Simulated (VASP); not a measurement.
Wanted: the native input for a VASP 6.6.1 run.

* Task: single point
* Functional: PBE
* Potentials or basis: VASP PAW PBE potentials, release 64 (B, In_d, Bi_d)
* Cutoff: 520 eV
* k mesh: 4 × 4 × 4
* Occupations: fermi-dirac, width 0.02 eV
* Spin: no spin polarisation
* Dipole correction: no
* Further INCAR settings: ALGO = Normal; EDIFF = 1e-06; NBANDS = 31

The structure of InBi2B lies in POSCAR:

```
InBi2B
1.0
    2.1345902575      1.2324062598      7.4173014321
   -2.1345902575      1.2324062598      7.4173014321
    0.0000000000     -2.4648125195      7.4173014321
B In Bi
1 1 2
Direct
    0.9664077023     -0.0030640700      0.0434628281
    0.4877289532      0.4947762073      0.4987578164
    0.3613766665      0.3653137218      0.3645485311
    0.8966398908      0.8878068138      0.8931572976
```

One way to write it, as run:

INCAR

```
SYSTEM = InBi2B
PREC = Accurate
ENCUT = 520
EDIFF = 1E-6
ISMEAR = -1
SIGMA = 0.02
LREAL = .FALSE.
LASPH = .TRUE.
NELM = 100
ALGO = Normal
ISIF = 2
LWAVE = .FALSE.
LCHARG = .FALSE.
GGA = PE
NBANDS = 31
```

KPOINTS

```
Automatic mesh
0
G
  4 4 4
  0 0 0
```

Potentials or basis: VASP PAW PBE potentials, release 64 (B, In_d, Bi_d).

Launch:

```bash
$ cat potpaw_PBE.64/B/POTCAR potpaw_PBE.64/In_d/POTCAR potpaw_PBE.64/Bi_d/POTCAR > POTCAR
$ mpirun -np 1 vasp_std > vasp.out
```

Results of the run:

```json
{
  "Pressure": "1.5 GPa",
  "Largest force": "0.928 eV/Å",
  "Band gap on the k mesh": "zero (bands 23 and 24 overlap by 1.17 eV)"
}
```

Caveat: the k points lie up to 0.43 Å⁻¹ apart, too coarse for converged energies and pressures of a metal; the atoms stand as in a frame of molecular dynamics; spin-orbit coupling is left out, which moves the levels of the heavy elements.

Wall time 3.5 min on 1 thread of Intel(R) Xeon(R) Platinum 8559C (Emerald Rapids), on a shared host, peak memory 0.53 GiB.
